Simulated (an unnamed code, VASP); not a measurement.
## HgTe in VASP and in the unnamed code

INCAR

```
PREC = Accurate
ENCUT = 520
EDIFF = 1E-6
ISMEAR = 0
SIGMA = 0.15
LREAL = False
LASPH = True
NELM = 100
ALGO = Normal
ISIF = 2
LWAVE = False
LCHARG = False
GGA = PS
NBANDS = 16
```

Contents of KPOINTS:

```
regular mesh
0
Gamma
  16 16 16
```

File POSCAR:

```
HgTe
1.0
    0.0000000000      3.2558862265      3.2558862265
    3.2558862265      0.0000000000      3.2558862265
    3.2558862265      3.2558862265      0.0000000000
Hg Te
1 1
Direct
    0.0117224691      0.0117224691     -0.0117224691
    0.7315718376      0.7315718376      0.7684281624
```

Input for the unnamed code:

```yaml
crystal:
  lattice:
    - [0.0, 3.2558862265, 3.2558862265]
    - [3.2558862265, 0.0, 3.2558862265]
    - [3.2558862265, 3.2558862265, 0.0]
  atoms:
    - { symbol: Hg, position: [0.0117224691, 0.0117224691, -0.0117224691] }
    - { symbol: Te, position: [0.7315718376, 0.7315718376, 0.7684281624] }
basis:
  ecutwfc: 420
kpoints:
  mp_grid: { grid: [16, 16, 16] }
hamiltonian:
  xc: pbesol
scf:
  occupations: { method: gaussian, width: 0.15 }
output:
  forces: true
  stress: true
  eigenvalues: true
```

Change from the starting cell: mode 4 (108.7 1/cm) frozen in, largest displacement -0.120 Å.

Alike in both runs: task single point; functional PBEsol; k mesh 16 × 16 × 16; occupations gaussian, width 0.15 eV; no spin polarisation.

|  | VASP | unnamed code |
| --- | --- | --- |
| version | VASP 6.6.1 | unnamed code |
| potentials or method | VASP PAW PBE potentials, release 64 (Hg, Te) | scalar-relativistic, plane waves, PAW |
| plane-wave cutoff (eV) | 520 | 420 |
| valence electrons in the cell | 18 | 36 |

```csv
,VASP,unnamed code,unnamed code less VASP
gap on the k mesh at the Fermi level (eV),none,none,-
pressure (GPa),0.7,0.6,-0.12
"traceless stress, the component that is largest in VASP (GPa)",-2.29,-2.21,+0.075
rms of the force components (eV/Å),0.389,0.377,-0.0116
```

VASP's potentials were made for PBE, not for PBEsol. Atom by atom the forces differ by 0.012 eV/Å (rms over components). A gap of «none» marks a metal or a gap that the smearing closes. The functional is the same, so the differences come from potentials, cutoffs and numerics. VASP's potentials hold 18 valence electrons a cell and the unnamed code's 36, so a difference there can come from the potentials and not from the codes.

Neither program's run includes spin-orbit coupling.

Cost of the runs:

- unnamed code: 49 s of wall time on 2 threads of an Intel Xeon at 2.7 GHz, started by `dft run input.yaml --threads 2 --pin off --max-ram 5120MiB --backend cpu --events-out ev --progress --plain --runs-dir out`.

Each run was timed once on a shared host, so it is rough. A run may also have computed things that aren't shown. The unnamed code was a development build. These times show the scale of the cost.
